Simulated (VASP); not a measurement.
A run of VASP 6.6.1 is set up as follows.

The input POSCAR:

```
InSe
1.0
    5.8263928781     -2.0546489550      0.0000000000
    5.8263928781      2.0546489550      0.0000000000
   -1.7232330140      0.0000000000      4.7713478577
In Se
2 2
Direct
    0.8882032500      0.8882032500      0.0468413600
    0.1117967500      0.1117967500      0.9531586400
    0.6609275900      0.6609275900      0.6689556200
    0.3390724100      0.3390724100      0.3310443800
```

INCAR.step1

```
PREC = Accurate
ENCUT = 520
EDIFF = 1E-5
ISMEAR = -1
SIGMA = 0.05
LREAL = F
LASPH = T
NELM = 100
ALGO = Normal
ISIF = 2
LWAVE = T
LCHARG = F
GGA = PE
NBANDS = 27
KPAR = 2
```

INCAR.step2

```
PREC = Accurate
ENCUT = 520
EDIFF = 1E-6
ISMEAR = -1
SIGMA = 0.05
LREAL = F
LASPH = T
NELM = 100
ALGO = Normal
ISIF = 2
LWAVE = F
LCHARG = F
GGA = PS
LHFCALC = T
AEXX = 0.25
HFSCREEN = 0.207
PRECFOCK = Normal
ISTART = 1
NBANDS = 27
KPAR = 2
```

Contents of KPOINTS:

```
regular mesh
0
Gamma
  4 4 3
```

Potentials or basis: VASP PAW PBE potentials, release 64 (In_d, Se).

The run is started by

```console
$ cat potpaw_PBE.64/In_d/POTCAR potpaw_PBE.64/Se/POTCAR > POTCAR
$ cp INCAR.step1 INCAR
$ mpirun -np 2 vasp_std > vasp.out
$ cp INCAR.step2 INCAR
$ mpirun -np 2 vasp_std > vasp.out
```

Task: What does it give for the pressure?

Result: -2.2 GPa.

Task: Estimate the band gap on the k mesh.

Result: 2.00 eV (least direct gap 2.04 eV).

Task: Estimate the largest force.

Result: 0.216 eV/Å.

Forces in eV/Å, atoms in the order of the input:
```
In  -0.149  0.000  0.019
In   0.149  0.000 -0.019
Se   0.019  0.000  0.216
Se  -0.019  0.000 -0.216
```

Caveat: the k points lie up to 0.44 Å⁻¹ apart; the PAW data sets were made with another functional, which shifts forces and pressure a little; spin-orbit coupling is left out, which moves the levels of the heavy elements. A k mesh can miss the band edges.

Time and hardware: the VASP run behind this (4 atoms in its input) took 45 min of wall time on 2 MPI ranks of Intel Xeon Platinum 8488C (Sapphire Rapids). The host was shared, so the time is rough.
